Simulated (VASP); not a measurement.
Set up this calculation in VASP 6.6.1, as the native input.

* Task: single point
* Functional: LDA
* Potentials or basis: VASP PAW LDA potentials, release 64 (Be, Ga_d, N)
* Cutoff: 520 eV
* k mesh: 2 × 2 × 2, shifted
* Occupations: gaussian, width 0.01 eV
* Spin: collinear spin
* Dipole correction: no
* Further INCAR settings: LREAL = Auto; ALGO = Normal; EDIFF = 1e-07; NBANDS = 184

The structure of BeGa17N18 (a cell with a defect) lies in POSCAR:

```
BeGa17N18
1.0
   -4.7276984380     -2.7295379658      5.1384824325
    4.7276984380     -2.7295379658      5.1384824325
    0.0000000000      5.4590759316      5.1384824325
Be Ga N
1 17 18
Direct
    0.6122660230      0.6132493278      0.2788288273
    0.6106753314      0.2819676773      0.6060157210
    0.2809853296      0.9403625772      0.2772859598
    0.9394338279      0.2819665652      0.2772600574
    0.2809491144      0.6116745268      0.6060331684
    0.6107029894      0.9403513102      0.9475511230
    0.2773642190      0.2783545862      0.9439636645
    0.9431488035      0.9441129229      0.6097125589
    0.9394411897      0.6116699298      0.9475398341
    0.8841520121      0.5578833246      0.5507466881
    0.8876572353      0.2225588178      0.8881157937
    0.5569391552      0.8850421599      0.5507229289
    0.2215316459      0.2225412927      0.5542442326
    0.5569589138      0.5579271311      0.8943434605
    0.8841757391      0.8850661453      0.2234945456
    0.5569700153      0.2287034234      0.2235386172
    0.2215308877      0.8886398988      0.8881125692
    0.2277575622      0.5579260514      0.2235367619
    0.7285772357      0.7295137832      0.3951278124
    0.7349415649      0.4043628244      0.7369242268
    0.4034356278      0.0713261278      0.4015550347
    0.0703429620      0.4043757281      0.4015470522
    0.4034254464      0.7359245128      0.7369594281
    0.7349627976      0.0713242111      0.0699979499
    0.4018249989      0.4027487539      0.0684056141
    0.0687997686      0.0698361326      0.7353987470
    0.0703819404      0.7359260758      0.0700067515
    0.6768532557      0.3637877746      0.3434435770
    0.6791620724      0.0143132630      0.6798876044
    0.3628507400      0.6778277463      0.3434667889
    0.0133041344      0.0143159086      0.3457464248
    0.3464961801      0.3474698503      0.6802080680
    0.6768707714      0.6778315548      0.0294528662
    0.3464994865      0.0146054883      0.0130824979
    0.0133118823      0.6801741450      0.6799081045
    0.0136122542      0.3474707511      0.0130881131
```

The input as run:

INCAR

```
PREC     = Accurate       # precision mode
ENCUT    = 520            # plane-wave cutoff, eV
EDIFF    = 1E-7           # SCF threshold, eV
ISMEAR   = 0              # smearing method
SIGMA    = 0.01           # smearing width, eV
LREAL    = Auto         
LASPH    = True           # aspherical terms in the spheres
NELM     = 150            # most SCF steps
ALGO     = Normal         # electronic algorithm
ISIF     = 2              # what is computed and relaxed
LWAVE    = False          # write WAVECAR
LCHARG   = True           # write CHGCAR
ISPIN    = 2              # spin polarisation
MAGMOM   = 0.2 0 0 0 0 0 0 0 0 0 0 0 0 0 0 0 0 0 0.2 0 0 0 0 0 0 0 0 0.2 0 0.2 0 0 0.2 0 0 0 # initial moments
LORBIT   = 11             # projections on sites
LELF     = True           # ELF
LVHAR    = True         
NBANDS   = 184            # bands
LUSENCCL = False
```

KPOINTS

```
Automatic mesh
0
Gamma
  2 2 2
  0.5 0.5 0.5
```

Potentials or basis: VASP PAW LDA potentials, release 64 (Be, Ga_d, N).

The run is started by

```sh
$ cat potpaw_LDA.64/Be/POTCAR potpaw_LDA.64/Ga_d/POTCAR potpaw_LDA.64/N/POTCAR > POTCAR
$ mpirun -np 1 vasp_std > vasp.out
```

It gave:

```
Pressure                                              : -2.5 GPa
Largest force                                         : 0.076 eV/Å
Net moment                                            : 0.00 μB per cell
Valence electrons inside the program's atomic spheres : Be 1.05; Ga 11.91, 11.95, 11.94, 11.92, 11.93 (each value once); N 3.70, 3.71, 3.72, 3.69 (each value once)
```

Caveat: the k points lie up to 0.43 Å⁻¹ apart.

Run time: 74 s on 1 × NVIDIA H100 80GB with 1 thread of Intel Xeon 8481C, on a shared host, peak memory 1.5 GiB.
